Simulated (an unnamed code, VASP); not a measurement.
## Zr6GeRu: VASP beside the unnamed code

```
Zr Ge Ru
1.0
     3.40501    0.00000    0.00000
     0.00000    3.40501    0.00000
     0.00000    0.00000   14.18652
Zr Ge Ru
6 1 1
Cartesian
  1.7025 1.7025 5.6076
  1.7025 1.7025 8.5789
  1.7025 1.7025 12.6110
  0.0000 0.0000 10.5585
  1.7025 1.7025 1.5755
  0.0000 0.0000 3.6280
  0.0000 0.0000 7.0933
  0.0000 0.0000 0.0000
```

Alike in both runs: functional PBE; k mesh 5 × 5 × 2; occupations gaussian, width 0.2 eV; no spin polarisation.

The unnamed code relaxed the structure, and its values are those at the end. VASP's run is a single point on that final structure, the one shown.

|  | VASP | unnamed code |
| --- | --- | --- |
| version | VASP 6.6.1 | unnamed code |
| potentials or method | VASP PAW PBE potentials, release 64 (Zr_sv, Ge_d, Ru_pv) | scalar-relativistic, plane waves, PAW |
| plane-wave cutoff (eV) | 620 | 420 |
| valence electrons in the cell | 100 | 102 |

```csv
,VASP,unnamed code,unnamed code less VASP
gap on the k mesh at the Fermi level (eV),none,none,-
pressure (GPa),-0.1,-0.2,-0.07
rms of the force components (eV/Å),0.024,0.023,-0.0009
```

A gap of «none» marks a metal or a gap that the smearing closes. VASP's potentials hold 100 valence electrons a cell and the unnamed code's 102, so a difference there can come from the potentials and not from the codes.

The k mesh is coarse, so the values compare programs but aren't converged.

How long it took:

- unnamed code: 64 s of wall time on 1 thread of an Intel Xeon at 2.7 GHz, started by `dft run input.yaml --threads 1 --pin off --max-ram 2560MiB --backend cpu --events-out ev --progress --plain --runs-dir out`.

Each time is that of a single run on a host shared with other jobs, which can slow it. The unnamed code's time covers its whole relaxation, of 6 steps. The unnamed code was a development build.
